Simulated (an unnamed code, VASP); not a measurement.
## Two plane-wave programs on BN

```
B N
1.0
     4.42268    0.00000   -0.23219
     0.00000    4.42268    0.00000
    -0.13383    0.00000    2.54919
B N
4 4
Direct
  0.17428 0.82572 0.50000
  0.32572 0.32572 0.00000
  0.67428 0.67428 0.00000
  0.82572 0.17428 0.50000
  0.81261 0.81261 0.50000
  0.31261 0.68739 0.00000
  0.68739 0.31261 0.00000
  0.18739 0.18739 0.50000
```

Change from the starting cell: engineering shear strain xz -0.1050, normal strain along z +0.0000.

Alike in both runs: task single point; functional PBE; k mesh 6 × 6 × 10; occupations gaussian, width 0.05 eV; no spin polarisation.

|  | VASP | unnamed code |
| --- | --- | --- |
| version | VASP 6.6.1 | unnamed code |
| potentials or method | VASP PAW PBE potentials, release 64 (B, N) | scalar-relativistic, plane waves, PAW |
| plane-wave cutoff (eV) | 600 | 520 |
| valence electrons in the cell | 32 | 32 |

VASP gave:

```
gap on the k mesh at the Fermi level (eV)                     : 4.61
least direct gap on the mesh (eV)                             : 5.67
pressure (GPa)                                                : 2.8
traceless stress, the component that is largest in VASP (GPa) : 36.26
rms of the force components (eV/Å)                            : 0.337
```

Task: What did the unnamed code give for the same quantities?

Result: gap on the k mesh at the Fermi level (eV): 4.62; least direct gap on the mesh (eV): 5.68; pressure (GPa): 2.7; traceless stress, the component that is largest in VASP (GPa): 36.12; rms of the force components (eV/Å): 0.327.

Atom by atom the forces differ by 0.011 eV/Å (rms over components). With one functional, cell and mesh, what is left measures potentials, basis and numerics.

Run times:

|  | VASP | unnamed code |
| --- | --- | --- |
| wall time | not given | 12 s |
| run on | 1 core | 2 threads |
| processor | Intel Xeon 8259CL | Arm Neoverse N1 |
| launch command | `mpirun -np 1 vasp_std > vasp.out` | `dft run input.yaml --threads 2 --pin off --max-ram 4096MiB --backend cpu --events-out ev --progress --plain --runs-dir out` |

Each time is that of a single run on a shared host, so it is rough. A time includes anything else that the run computed. The unnamed code was a development build.
